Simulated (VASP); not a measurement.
# WSe2 in VASP: single point with LDA

Aim: the single point of WSe2 with LDA.

Everything below comes from runs of VASP 6.6.1. Logs are shortened: lines on timing, memory, paths and dates and some standing lists are left out, and cuts for length are marked.

### 1 The cell of the first run

The cell holds a slab with vacuum, 9 atoms: a = 3.315 Å, b = 3.315 Å, c = 29.800 Å, α = 90.00°, β = 90.00°, γ = 120.00°.

### 2 Single point, LDA (strained cell)

Input file INCAR:

```
SYSTEM = WSe2
PREC     = Accurate       ! precision mode
ENCUT    = 500            ! plane-wave cutoff, eV
EDIFF    = 1E-6           ! SCF threshold, eV
ISMEAR   = 0              ! smearing method
SIGMA    = 0.02           ! smearing width, eV
LREAL    = .False.        ! projectors in reciprocal space
LASPH    = .True.         ! aspherical terms in the spheres
NELM     = 120            ! most SCF steps
ALGO     = Normal         ! electronic algorithm
ISIF     = 2              ! what is computed and relaxed
LWAVE    = .False.        ! write WAVECAR
LCHARG   = .False.        ! write CHGCAR
NBANDS   = 49             ! bands
GGA_COMPAT= .False.
```

Input file KPOINTS:

```
Automatic mesh
0
Gamma
  9 9 1
  0 0 0
```

Input file POSCAR:

```
WSe2
1.0
    3.3145664184      0.0000000029      0.0000000000
   -1.6572832117      2.8704987194      0.0000000000
    0.0000000000      0.0000000000     29.7999565476
W Se
3 6
Direct
    0.6666666667      0.3333333333      0.0000000000
    0.3333333333      0.6666666667      0.7870665282
    0.3333333333      0.6666666667      0.2129334718
    0.3333333333      0.6666666667      0.0551104364
    0.6666666667      0.3333333333      0.8421903627
    0.6666666667      0.3333333333      0.2679368688
    0.3333333333      0.6666666667      0.9448895636
    0.6666666667      0.3333333333      0.7320631312
    0.6666666667      0.3333333333      0.1578096373
```

Potentials or basis: VASP PAW LDA potentials, release 64 (W_sv, Se).

The run is started by

```
$ cat potpaw_LDA.64/W_sv/POTCAR potpaw_LDA.64/Se/POTCAR > POTCAR
$ mpirun -np 1 vasp_std > vasp.out
```

OUTCAR:

```text
SYSTEM = WSe2
   PREC = Accurate
   ENCUT = 500
   EDIFF = 1E-6
   ISMEAR = 0
   LREAL = .False.
   LASPH = .True.
   NELM = 120
   ISIF = 2

 ion  position               nearest neighbor table
   1  0.667  0.333  0.000-   4 2.52   7 2.52   4 2.52   7 2.52   4 2.52   7 2.52
   2  0.333  0.667  0.787-   8 2.52   8 2.52   8 2.52   5 2.52   5 2.52   5 2.52
   3  0.333  0.667  0.213-   6 2.52   6 2.52   6 2.52   9 2.52   9 2.52   9 2.52
   4  0.333  0.667  0.055-   1 2.52   1 2.52   1 2.52
   5  0.667  0.333  0.842-   2 2.52   2 2.52   2 2.52
   6  0.667  0.333  0.268-   3 2.52   3 2.52   3 2.52
   7  0.333  0.667  0.945-   1 2.52   1 2.52   1 2.52
   8  0.667  0.333  0.732-   2 2.52   2 2.52   2 2.52
   9  0.667  0.333  0.158-   3 2.52   3 2.52   3 2.52

  LATTYP: Found a hexagonal cell.
 ALAT       =     3.3145664184
 C/A-ratio  =     8.9906047386

  Lattice vectors:

 A1 = (   3.3145664184,   0.0000000029,   0.0000000000)
 A2 = (  -1.6572832117,   2.8704987194,   0.0000000000)
 A3 = (   0.0000000000,   0.0000000000,  29.7999565476)

Analysis of symmetry for initial positions (statically):
=====================================================================
 Subroutine PRICEL returns:
 Original cell was already a primitive cell.

 Routine SETGRP: Setting up the symmetry group for a
 hexagonal supercell.

 Subroutine GETGRP returns: Found 12 space group operations
 (whereof 12 operations were pure point group operations)
 out of a pool of 24 trial point group operations.

The static configuration has the point symmetry D_3h.

Analysis of symmetry for dynamics (positions and initial velocities):
=====================================================================
 Subroutine PRICEL returns:
 Original cell was already a primitive cell.

 Routine SETGRP: Setting up the symmetry group for a
 hexagonal supercell.

 Subroutine GETGRP returns: Found 12 space group operations
 (whereof 12 operations were pure point group operations)
 out of a pool of 24 trial point group operations.

The dynamic configuration has the point symmetry D_3h.

 Subroutine INISYM returns: Found 12 space group operations
 (whereof 12 operations are pure point group operations),
 and found     1 'primitive' translations

----------------------------------------------------------------------------------------

[... 97 lines left out ...]
   IBRION =     -1    ionic relax: 0-MD 1-quasi-New 2-CG
   NFREE  =      0    steps in history (QN), initial steepest desc. (CG)
   ISIF   =      2    stress and relaxation
   ISYM   =      2    0-nonsym 1-usesym 2-fastsym
   POTIM  = 0.5000    time-step for ionic-motion
   TEBEG  =    0.0;   TEEND  =   0.0 temperature during run
   PSTRESS=    0.0 pullay stress
   NELECT =      78.0000    total number of electrons
   NUPDOWN=      -1.0000    fix difference up-down
   EMIN   =  10.00;   EMAX   =-10.00  energy-range for DOS
   EFERMI =   0.00;   METHOD = LEGACY
   ISMEAR =     0;   SIGMA  =   0.02  broadening in eV -4-tet -1-fermi 0-gaus
   EFERMI_NEDOS =   21; number of points for ismear=-14 and -15
   IALGO  =     38    algorithm
   IMIX   =      4    mixing-type and parameters
     AMIX     =   0.40;   BMIX     =  1.00
     AMIX_MAG =   1.60;   BMIX_MAG =  1.00
  volume/ion in A,a.u.               =      31.50       212.60
  Fermi-wavevector in a.u.,A,eV,Ry     =   1.064731  2.012049 15.424266  1.133652
  Thomas-Fermi vector in A             =   2.200259
   LORBIT       =      0    0 simple, 1 ext, 2 COOP (PROOUT), +10 PAW based schemes
   GGA     = CA    functional components
   LHFCALC =     F    Hartree Fock is set to
   AEXX    =    0.0000 exact exchange contribution
   IVDW    =     0    specifies the selected vdW correction
   LEPSILON=     F    determine dielectric tensor
   LRPA    =     F    only Hartree local field effects (RPA)
 non-spin polarized calculation
 Gauss-broadening in eV      SIGMA  =   0.02
  energy-cutoff  :      500.00
  volume of cell :      283.53
 maximum number of plane-waves:      7266
   NGX = 13   NGY = 13   NGZ =109

 number of electron      77.9999995 magnetization

 Free energy of the ion-electron system (eV)
  ---------------------------------------------------
  ext. energy  EPLUGINS =         0.00000000
  ---------------------------------------------------
  free energy    TOTEN  =       -72.52814816 eV

  energy without entropy =      -72.52814816  energy(sigma->0) =      -72.52814816

 E-fermi :   2.5397     XC(G=0):  -7.4220

 val. band max:        2.2937981925   @ k =   0.0000   0.0000   0.0000
 cond. band min:       3.3148243091   @ k =   0.3333   0.3333   0.0000
 fundamental gap:      1.0210261166
 Fermi energy:         2.5397142750

 k-point     1 :       0.0000    0.0000    0.0000
  band No.  band energies     occupation
      1     -71.7007      2.00000
      2     -71.6955      2.00000
      3     -71.6955      2.00000
      4     -36.2005      2.00000
      5     -36.1963      2.00000
      6     -36.1963      2.00000
[... 613 lines left out ...]
     48       5.3993      0.00000
     49       6.5913      0.00000

------------------------ aborting loop because EDIFF is reached ----------------------------------------

  FORCE on cell =-STRESS in cart. coord.  units (eV):
  Direction    XX          YY          ZZ          XY          YZ          ZX
  --------------------------------------------------------------------------------------
  -------------------------------------------------------------------------------------
  Total       -4.4715084     -4.4715084      0.9586110     -0.0000000      0.0000000     -0.0000000
  in kB      -25.2676541    -25.2676541      5.4169306     -0.0000000      0.0000000     -0.0000000
  external PRESSURE =     -15.0394592 kB  Pullay stress =       0.0000000 kB

 VOLUME and BASIS-vectors are now :
 -----------------------------------------------------------------------------
  energy-cutoff  :      500.00
  volume of cell :      283.53
      direct lattice vectors                 reciprocal lattice vectors
     3.314566418  0.000000003  0.000000000     0.301698585  0.174185760  0.000000000
    -1.657283212  2.870498719  0.000000000    -0.000000000  0.348371519  0.000000000
     0.000000000  0.000000000 29.799956548     0.000000000  0.000000000  0.033557096

 POSITION                                       TOTAL-FORCE (eV/Angst)
 -----------------------------------------------------------------------------------
      1.65728      0.95683      0.00000        -0.000000      0.000000      0.000000
     -0.00000      1.91367     23.45455        -0.000000     -0.000000     -0.000724
     -0.00000      1.91367      6.34541        -0.000000      0.000000      0.000724
     -0.00000      1.91367      1.64229         0.000000      0.000000      0.098054
      1.65728      0.95683     25.09724         0.000000     -0.000000      0.098162
      1.65728      0.95683      7.98451        -0.000000      0.000000      0.099740
     -0.00000      1.91367     28.15767         0.000000     -0.000000     -0.098054
      1.65728      0.95683     21.81545        -0.000000     -0.000000     -0.099740
      1.65728      0.95683      4.70272         0.000000     -0.000000     -0.098162
 -----------------------------------------------------------------------------------
    total drift:                               -0.000000      0.000000      0.000000

  FREE ENERGIE OF THE ION-ELECTRON SYSTEM (eV)
  ---------------------------------------------------
  free  energy   TOTEN  =       -72.5281481632 eV

  energy  without entropy=      -72.5281481632  energy(sigma->0) =      -72.52814816
```

stdout:

```text
POSCAR found type information on POSCAR W Se
 POSCAR found :  2 types and       9 ions
 scaLAPACK will be used
 LDA part: xc-table for (Slater(with rela. corr.)+CA(PZ))
 , standard interpolation
 POSCAR, INCAR and KPOINTS ok, starting setup
 FFT: planning ... GRIDC
 FFT: planning ... GRID_SOFT
 FFT: planning ... GRID
 WAVECAR not read
 entering main loop
```

It took 3.5 min on 1 thread of Intel Xeon 8481C, shared host; peak memory 0.35 GiB.

What came out:

```yaml
Free_energy: -72.5281 eV
Largest_force: 0.100 eV/Å
Band_gap_on_the_k_mesh: 1.02 eV (least direct gap 1.40 eV)
```

Forces in eV/Å, atoms in the order of the input:
```
W    0.000  0.000  0.000
W    0.000  0.000 -0.001
W    0.000  0.000  0.001
Se   0.000  0.000  0.098
Se   0.000  0.000  0.098
Se   0.000  0.000  0.100
Se   0.000  0.000 -0.098
Se   0.000  0.000 -0.100
Se   0.000  0.000 -0.098
```

Levels at points of the mesh, in eV from the valence-band top:
```
           k point  band 37  band 38  band 39  band 40  band 41  band 42
(0.00, 0.00, 0.00)    -0.87    -0.25     0.00     2.47     2.47     2.49
```

Caveat: the cell differs from its parent crystal (strained cell); there is no dipole correction, which matters where the two faces differ; spin-orbit coupling is left out, which moves the levels of the heavy elements.
